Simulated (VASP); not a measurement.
NiO: single point with LDA+U

The system is NiO.

```xyz
4
Lattice="0.0000 2.0913 2.0913 2.0913 0.0000 2.0913 4.1826 4.1826 0.0000" Properties=species:S:1:pos:R:3 pbc="T T T"
Ni    0.0000    0.0000    0.0000
Ni    2.0913    2.0913    0.0000
O     2.0913    2.0913    2.0913
O     4.1826    4.1826    2.0913
```

```yaml
Program: VASP 6.6.1
Task: single point
Functional: LDA
Potentials_or_basis: VASP PAW LDA potentials, release 64 (Ni, O)
Cutoff: 520 eV
k_mesh: 8 × 8 × 8
Occupations: gaussian, width 0.05 eV
Spin: no spin polarisation
Hubbard_terms: Ni d U = 4.0 eV
```

```json
{
 "Pressure": "-26.7 GPa",
 "Band gap on the k mesh": "zero (band 16 reaches 7.25 eV, above the bottom of band 17 at 6.77 eV)"
}
```

Levels at points of the mesh, in eV from the Fermi level:
```tsv
k point	band 14	band 15	band 16	band 17	band 18	band 19
(0.00, 0.00, 0.00)	-1.67	-1.67	-1.59	1.27	1.27	2.01
(0.50, 0.00, 0.00)	-1.59	-1.28	-0.71	1.27	1.27	5.96
(0.00, 0.00, 0.50)	-2.13	0.16	0.16	0.16	0.16	4.60
(0.50, 0.00, 0.50)	-1.73	0.06	0.06	0.06	0.06	7.81
```

Eigenvalues of the final occupation matrices:
```
    site  spin  trace               eigenvalues
site 1 d     1   4.25  0.67 0.67 0.97 0.97 0.97
site 1 d     2   4.25  0.67 0.67 0.97 0.97 0.97
site 2 d     1   4.25  0.67 0.67 0.97 0.97 0.97
site 2 d     2   4.25  0.67 0.67 0.97 0.97 0.97
```

It took 42 s on 1 thread of AMD EPYC 9R14 (Zen 4), on a shared host, peak memory 0.15 GiB.

Caveat: the run has no spin polarisation; U without spin polarisation on a metal has little footing. Spin polarisation is off, so any magnetic state and its effect on volume and gap are missing.
